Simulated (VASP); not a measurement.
A run of VASP 6.6.1:

Contents of INCAR:

```
SYSTEM = TiC
PREC = Accurate ; ENCUT = 600
EDIFF = 1E-6 ; ISMEAR = 1
SIGMA = 0.1 ; LREAL = .False.
LASPH = .True. ; NELM = 120
ALGO = Normal ; ISIF = 2
LWAVE = .False. ; LCHARG = .False.
GGA = RE ; NBANDS = 15
GGA_COMPAT = .False.
```

File KPOINTS:

```
Automatic mesh
0
Gamma
  13 13 13
  0 0 0
```

Contents of POSCAR:

```
TiC
1.0
    0.0000000000      2.1593000000      2.1593000000
    2.1593000000      0.0000000000      2.1593000000
    2.1593000000      2.1593000000      0.0000000000
Ti C
1 1
Direct
    0.0000000000      0.0000000000      0.0000000000
    0.5000000000      0.5000000000      0.5000000000
```

Potentials or basis: VASP PAW PBE potentials, release 64 (Ti_sv, C).

Launch:

```sh
$ cat potpaw_PBE.64/Ti_sv/POTCAR potpaw_PBE.64/C/POTCAR > POTCAR
$ mpirun -np 1 vasp_std > vasp.out
```

Hardware: 1 thread of Intel Xeon 8481C, with other jobs on the host.

Problem. How long does it take, and how much memory?

Solution. Run time: 37 s on 1 thread of Intel Xeon 8481C (shared host), peak memory 0.16 GiB. Counts: scf iterations 14, k points 84.
